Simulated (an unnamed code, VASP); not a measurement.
WS2: VASP beside the unnamed code

```
W S
1.0
     1.59440    0.92053    5.16987
    -1.59440    0.92053    5.16987
     0.00000   -1.84105    5.16987
W S
1 2
Direct
  0.99934 0.99934 0.99934
  0.75278 0.75278 0.75278
  0.57917 0.57917 0.57917
```

Alike in both runs: task single point; functional PBE; dispersion D3(BJ); k mesh 12 × 12 × 12; occupations gaussian, width 0.05 eV; no spin polarisation.

|  | VASP | unnamed code |
| --- | --- | --- |
| version | VASP 6.6.1 | unnamed code |
| potentials or method | VASP PAW PBE potentials, release 64 (W_sv, S) | scalar-relativistic, plane waves, PAW |
| plane-wave cutoff (eV) | 520 | 420 |
| valence electrons in the cell | 26 | 26 |

The unnamed code gave:

* gap on the k mesh at the Fermi level (eV): none
* rms of the force components (eV/Å): 2.304

**Question.** What did VASP give for the same quantities?

**Answer.** gap on the k mesh at the Fermi level (eV): none; rms of the force components (eV/Å): 2.311.

Atom by atom the forces differ by 0.007 eV/Å (rms over components). A gap of «none» marks a metal or a gap that the smearing closes.

Neither program's run includes spin-orbit coupling.

How long it took:

|  | VASP | unnamed code |
| --- | --- | --- |
| wall time | not given | 23 s |
| run on | 1 core | 1 thread |
| processor | Intel Xeon 6975P-C (Granite Rapids) | Arm Neoverse V1 |
| launch command | `mpirun -np 1 vasp_std > vasp.out` | `dft run input.yaml --threads 1 --pin off --max-ram 2048MiB --backend cpu --events-out ev --progress --plain --runs-dir out` |

Each time is that of a single run on a shared host, so it is rough. A time includes anything else that the run computed. The unnamed code was a development build.
